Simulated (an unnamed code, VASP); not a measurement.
**Be3CdS2 in VASP and in the unnamed code**

Contents of INCAR:

```
ALGO     = Normal         # electronic algorithm
EDIFF    = 1E-6           # SCF threshold, eV
ENCUT    = 600            # plane-wave cutoff, eV
GGA      = PE             # functional
GGA_COMPAT= F            
ISIF     = 2              # what is computed and relaxed
ISMEAR   = 0              # smearing method
LASPH    = T              # aspherical terms in the spheres
LCHARG   = T              # write CHGCAR
LELF     = T              # ELF
LREAL    = F              # projectors in reciprocal space
LVHAR    = T            
LWAVE    = F              # write WAVECAR
NBANDS   = 42             # bands
NELM     = 120            # most SCF steps
PREC     = Accurate       # precision mode
SIGMA    = 0.2            # smearing width, eV
```

KPOINTS

```
k-points
0
Gamma
  8 4 2
```

The input POSCAR:

```
Be3CdS2
1.0
    0.0000000000      0.0000000000      3.1419400480
    5.5976008802      0.0000000000      0.0000000000
    0.0000000001      9.6953291249      0.0000000000
Be Cd S
6 2 4
Direct
    0.5000000000      0.2500000000      0.2500000000
    0.5000000000      0.7500000000      0.7500000000
    0.5000000000      0.5000000000      0.0000000000
    0.5000000000      1.0000000000      0.5000000000
    0.5000000000      0.7500000000      0.2500000000
    0.5000000000      0.2500000000      0.7500000000
    0.5000000000      0.0000000000      0.0000000000
    0.5000000000      0.5000000000      0.5000000000
    1.0000000000      0.5000000000      0.1666666667
    0.0000000000      0.0000000000      0.6666666667
    0.0000000000      1.0000000000      0.3333333333
    0.0000000000      0.5000000000      0.8333333333
```

Input for the unnamed code:

```yaml
crystal:
  lattice:
    - [0.0, 0.0, 3.141940048]
    - [5.5976008802, 0.0, 0.0]
    - [1.0e-10, 9.6953291249, 0.0]
  atoms:
    - { symbol: Be, position: [0.5, 0.25, 0.25] }
    - { symbol: Be, position: [0.5, 0.75, 0.75] }
    - { symbol: Be, position: [0.5, 0.5, 0.0] }
    - { symbol: Be, position: [0.5, 1.0, 0.5] }
    - { symbol: Be, position: [0.5, 0.75, 0.25] }
    - { symbol: Be, position: [0.5, 0.25, 0.75] }
    - { symbol: Cd, position: [0.5, 0.0, 0.0] }
    - { symbol: Cd, position: [0.5, 0.5, 0.5] }
    - { symbol: S, position: [1.0, 0.5, 0.1666666667] }
    - { symbol: S, position: [0.0, 0.0, 0.6666666667] }
    - { symbol: S, position: [0.0, 1.0, 0.3333333333] }
    - { symbol: S, position: [0.0, 0.5, 0.8333333333] }
basis:
  ecutwfc: 420
kpoints:
  mp_grid: { grid: [8, 4, 2] }
hamiltonian:
  xc: pbe
scf:
  occupations: { method: gaussian, width: 0.2 }
  lower_state_search: "off"
output:
  forces: true
  stress: true
  eigenvalues: true
```

Alike in both runs: task single point; functional PBE; k mesh 8 × 4 × 2; occupations gaussian, width 0.2 eV; no spin polarisation.

```csv
,VASP,unnamed code
version,VASP 6.6.1,unnamed code
potentials or method,"VASP PAW PBE potentials, release 64 (Be, Cd, S)","scalar-relativistic, plane waves, PAW"
plane-wave cutoff (eV),600,420
valence electrons in the cell,60,76
```

The unnamed code gave:

| Item | Value |
| --- | --- |
| gap on the k mesh at the Fermi level (eV) | none |
| pressure (GPa) | -0.1 |
| traceless stress, the component that is largest in VASP (GPa) | 0.85 |
| rms of the force components (eV/Å) | 0.009 |

Question: Estimate VASP's values.

Answer: gap on the k mesh at the Fermi level (eV): none; pressure (GPa): 0.0; traceless stress, the component that is largest in VASP (GPa): 0.83; rms of the force components (eV/Å): 0.009.

Atom by atom the forces differ by 0.000 eV/Å (rms over components). A gap of «none» marks a metal or a gap that the smearing closes. VASP's potentials hold 60 valence electrons a cell and the unnamed code's 76, so a difference there can come from the potentials and not from the codes.

Cost of the runs:

|  | VASP | unnamed code |
| --- | --- | --- |
| wall time | not given | 12 s |
| run on | 1 core | 1 thread |
| processor | AMD EPYC 9755 | Intel Xeon at 2.7 GHz |
| launch command | `mpirun -np 1 vasp_std > vasp.out` | `dft run input.yaml --threads 1 --pin off --max-ram 2560MiB --backend cpu --events-out ev --progress --plain --runs-dir out` |

Each run was timed once on a shared host, so it is rough. A run may also have computed things that aren't shown. The unnamed code was a development build. These times show the scale of the cost.
